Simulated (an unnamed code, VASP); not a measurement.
## PtSe2: VASP beside the unnamed code

The input POSCAR:

```
PtSe2
1.0
    3.7286599563      0.0000000000      0.0000000000
   -1.8643299782      3.2291142443      0.0000000000
    0.0000000000      0.0000000000      5.2770335836
Pt Se
1 2
Direct
    0.0000000000      0.0000000000      0.0000000000
    0.3333333333      0.6666666667      0.2462223015
    0.6666666667      0.3333333333      0.7537776985
```

Contents of INCAR.step1:

```
SYSTEM = PtSe2
ALGO     = Normal         ! electronic algorithm
EDIFF    = 1E-4           ! SCF threshold, eV
ENCUT    = 520            ! plane-wave cutoff, eV
GGA      = PE             ! functional
ISMEAR   = -1             ! smearing method
LASPH    = .True.         ! aspherical terms in the spheres
LCHARG   = .False.        ! write CHGCAR
LREAL    = .False.        ! projectors in reciprocal space
LWAVE    = .True.         ! write WAVECAR
NBANDS   = 18             ! bands
NELM     = 80             ! most SCF steps
PREC     = Accurate       ! precision mode
SIGMA    = 0.02           ! smearing width, eV
```

INCAR.step2

```
SYSTEM = PtSe2
ALGO     = Normal         ! electronic algorithm
EDIFF    = 1E-7           ! SCF threshold, eV
ENCUT    = 520            ! plane-wave cutoff, eV
ISIF     = 2              ! what is computed and relaxed
ISMEAR   = -1             ! smearing method
ISTART   = 1            
LASPH    = .True.         ! aspherical terms in the spheres
LCHARG   = .True.         ! write CHGCAR
LELF     = .True.         ! ELF
LMIXTAU  = .True.       
LREAL    = .False.        ! projectors in reciprocal space
LVHAR    = .True.       
LWAVE    = .False.        ! write WAVECAR
METAGGA  = R2SCAN         ! meta-GGA
NBANDS   = 18             ! bands
NELM     = 80             ! most SCF steps
PREC     = Accurate       ! precision mode
SIGMA    = 0.02           ! smearing width, eV
```

The input KPOINTS:

```
k-points
0
Gamma
  6 6 4
  0 0 0
```

Input for the unnamed code:

```yaml
crystal:
  lattice:
    - [3.7286599563, 0.0, 0.0]
    - [-1.8643299782, 3.2291142443, 0.0]
    - [0.0, 0.0, 5.2770335836]
  atoms:
    - { symbol: Pt, position: [0.0, 0.0, 0.0] }
    - { symbol: Se, position: [0.3333333333, 0.6666666667, 0.2462223015] }
    - { symbol: Se, position: [0.6666666667, 0.3333333333, 0.7537776985] }
kpoints:
  mp_grid: { grid: [6, 6, 4] }
hamiltonian:
  xc: r2scan
scf:
  occupations: { method: fermi_dirac, width: 0.02 }
  n_extra_bands: 4
output:
  forces: true
  stress: true
  eigenvalues: true
```

Alike in both runs: task single point; functional r2SCAN; k mesh 6 × 6 × 4; occupations fermi-dirac, width 0.02 eV; no spin polarisation.

```csv
,VASP,unnamed code
version,VASP 6.6.1,unnamed code
potentials or method,"VASP PAW PBE potentials, release 64 (Pt, Se)","plane waves, PAW"
plane-wave cutoff (eV),520,500
valence electrons in the cell,22,50
```

The unnamed code gave:

| Property | Result |
| --- | --- |
| pressure (GPa) | 1.4 |
| traceless stress, the component that is largest in VASP (GPa) | -0.04 |
| rms of the force components (eV/Å) | 0.011 |

Question: Estimate VASP's values.

Answer: Pressure (GPa): 1.4; traceless stress, the component that is largest in VASP (GPa): -0.09; rms of the force components (eV/Å): 0.004.

VASP's potentials were made for PBE, not for r2SCAN. Atom by atom the forces differ by 0.007 eV/Å (rms over components). With one functional, cell and mesh, what is left measures potentials, basis and numerics. VASP's potentials hold 22 valence electrons a cell and the unnamed code's 50, so a difference there can come from the potentials and not from the codes.

Neither program's run includes spin-orbit coupling.

How long it took:

|  | VASP | unnamed code |
| --- | --- | --- |
| wall time | not given | 1.9 s |
| run on | 1 core | 4 threads |
| processor | Intel Xeon Platinum 8375C (Ice Lake) | not recorded |
| launch command | `mpirun -np 1 vasp_std > vasp.out` | `dft run input.yaml --threads 4 --pin off --max-ram 3686MiB --backend cpu --events-out ev --progress --plain --runs-dir out` |

Each time is that of a single run on a host shared with other jobs, which can slow it. A time includes anything else that the run computed. The unnamed code was a development build.
